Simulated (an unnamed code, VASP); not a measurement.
**SiIrF5: VASP beside the unnamed code**

```
CELL_PARAMETERS angstrom
6.81663 0.00000 0.00000
0.00000 6.81663 0.00000
0.00000 0.00000 4.08174
ATOMIC_POSITIONS crystal
F 0.31360 0.59140 0.19840
F 0.90860 0.31360 0.19840
F 0.18640 0.90860 0.19840
F 0.59140 0.18640 0.19840
F 0.68640 0.40860 0.80160
F 0.09140 0.68640 0.80160
F 0.81360 0.09140 0.80160
F 0.40860 0.81360 0.80160
F 0.25000 0.25000 0.69340
F 0.75000 0.75000 0.30660
Ir 0.25000 0.25000 0.19236
Ir 0.75000 0.75000 0.80764
Si 0.25000 0.75000 0.00000
Si 0.75000 0.25000 0.00000
```

Alike in both runs: task single point; functional r2SCAN; k mesh 4 × 4 × 6; occupations methfessel-paxton of order 1, width 0.0101 eV; no spin polarisation.

```csv
,VASP,unnamed code
version,VASP 6.6.1,unnamed code
potentials or method,"VASP PAW PBE potentials, release 64 (F, Ir, Si)",PAW plane waves
plane-wave cutoff (eV),520,500
valence electrons in the cell,96,112
```

```tsv
	VASP	unnamed code	unnamed code less VASP
rms of the force components (eV/Å)	4.006	3.900	-0.1061
```

VASP's potentials were made for PBE, not for r2SCAN. Atom by atom the forces differ by 0.107 eV/Å (rms over components). VASP's potentials hold 96 valence electrons a cell and the unnamed code's 112, so a difference there can come from the potentials and not from the codes.

Neither program's run includes spin-orbit coupling.
